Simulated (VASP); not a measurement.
Here is a VASP 6.6.1 calculation.

INCAR

```
SYSTEM = NaB4
PREC = Accurate
ENCUT = 500
EDIFF = 1E-7
ISMEAR = 0
SIGMA = 0.2
LREAL = .False.
LASPH = .True.
NELM = 120
ALGO = Normal
ISIF = 3
LWAVE = .False.
LCHARG = .False.
GGA = PE
IBRION = 2
NSW = 36
EDIFFG = -0.08
GGA_COMPAT = .False.
NELMIN = 4
```

Contents of KPOINTS:

```
regular mesh
0
Gamma
  5 5 4
  0 0 0
```

File POSCAR:

```
NaB4
1.0
    3.8967541700      0.0000000000      0.0000000000
   -1.9483770800      3.3746881000      0.0000000000
    0.0000000000      0.0000000000      4.5269488200
Na B
1 4
Direct
    0.0000000000      0.0000000000      0.5000000000
    0.4991947800      0.9110107100      0.5000000000
    0.0889892900      0.5881840700      0.5000000000
    0.4118159300      0.5008052200      0.5000000000
    0.6666666700      0.3333333300      0.5000000000
```

Potentials or basis: VASP PAW PBE potentials, release 64 (Na_pv, B).

Run with:

```bash
$ cat potpaw_PBE.64/Na_pv/POTCAR potpaw_PBE.64/B/POTCAR > POTCAR
$ mpirun -np 1 vasp_std > vasp.out
```

(1) Estimate the relaxed volume.

(2) What does it give for the space group after relaxing (to 0.1 Å)?

(3) What does it give for the relaxed cell?

(4) What does it give for the band gap on the k mesh?

## Answers

(1) 17.44 Å³/atom.

(2) P-6m2 (No. 187).

(3) a = 4.718 Å, b = 4.718 Å, c = 4.525 Å, α = 90.00°, β = 90.00°, γ = 120.00°.

(4) zero (an odd number of electrons rules out a gap without spin polarisation).

Caveat: the k points lie up to 0.35 Å⁻¹ apart in the final cell, too coarse for converged energies and pressures of a metal; the volume moved by over 15 % at a fixed basis, so the end points are rough; an odd number of electrons without spin polarisation forces a metal; a magnetic or distorted state may lie lower.

Cost: the PBE cell relaxation behind this (5 atoms in its input) took 98 s (wall time) on one MPI rank of Intel Xeon 8481C. The host was shared, so the time is rough.
